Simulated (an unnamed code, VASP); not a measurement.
## One calculation of TiC, two programs

File POSCAR:

```
TiC
1.0
    0.0000000000      2.1640000000      2.2722000000
    2.1640000000      0.0000000000      2.2722000000
    2.1640000000      2.1640000000      0.0000000000
Ti C
1 1
Direct
    0.0000000000      0.0000000000      0.0000000000
    0.5000000000      0.5000000000      0.5000000000
```

Contents of INCAR.step1:

```
  PREC = Accurate
  ENCUT = 520
  ISMEAR = 0
  SIGMA = 0.15
  LREAL = False
  LASPH = True
  NELM = 60
  NBANDS = 15
  GGA = PE
  ALGO = Normal
  EDIFF = 1E-4
  LWAVE = True
  LCHARG = False
```

The input INCAR.step2:

```
  PREC = Accurate
  ENCUT = 520
  EDIFF = 1E-6
  ISMEAR = 0
  SIGMA = 0.15
  LREAL = False
  LASPH = True
  NELM = 60
  ALGO = Normal
  ISIF = 2
  LWAVE = False
  LCHARG = False
  METAGGA = R2SCAN
  LMIXTAU = True
  NBANDS = 15
  ISTART = 1
```

File KPOINTS:

```
Automatic mesh
0
Gamma
  18 18 18
```

Input for the unnamed code:

```yaml
crystal:
  lattice:
    - [0.0, 2.164, 2.2722]
    - [2.164, 0.0, 2.2722]
    - [2.164, 2.164, 0.0]
  atoms:
    - { symbol: Ti, position: [0.0, 0.0, 0.0] }
    - { symbol: C, position: [0.5, 0.5, 0.5] }
basis:
  ecutwfc: 500
kpoints:
  mp_grid: { grid: [18, 18, 18] }
hamiltonian:
  xc: r2scan
scf:
  occupations: { method: gaussian, width: 0.15 }
output:
  forces: true
  stress: true
  eigenvalues: true
```

Change from the starting cell: strain +0.0500 x Voigt [0, 0, 1, 0, 0, 0], atoms carried along.

Alike in both runs: task single point; functional r2SCAN; k mesh 18 × 18 × 18; occupations gaussian, width 0.15 eV; no spin polarisation.

|  | VASP | unnamed code |
| --- | --- | --- |
| version | VASP 6.6.1 | unnamed code |
| potentials or method | VASP PAW PBE potentials, release 64 (Ti_sv, C) | scalar-relativistic, plane waves, PAW |
| plane-wave cutoff (eV) | 520 | 500 |
| valence electrons in the cell | 16 | 16 |

The unnamed code gave:

| Property | Result |
| --- | --- |
| gap on the k mesh at the Fermi level (eV) | none |
| pressure (GPa) | -10.6 |
| traceless stress, the component that is largest in VASP (GPa) | -9.39 |

**Question.** What did VASP give for the same quantities?

**Answer.** gap on the k mesh at the Fermi level (eV): none; pressure (GPa): -9.8; traceless stress, the component that is largest in VASP (GPa): -9.58.

VASP's potentials were made for PBE, not for r2SCAN. A gap of «none» marks a metal or a gap that the smearing closes.

Cost of the runs:

- unnamed code: 12 s of wall time on 1 thread of an Intel Xeon at 2.7 GHz, started by `dft run input.yaml --threads 1 --pin off --max-ram 2560MiB --backend cpu --events-out ev --progress --plain --runs-dir out`.

Each run was timed once on a host shared with other jobs, which can slow it. A time includes anything else that the run computed. The unnamed code was a development build. These times show the scale of the cost.
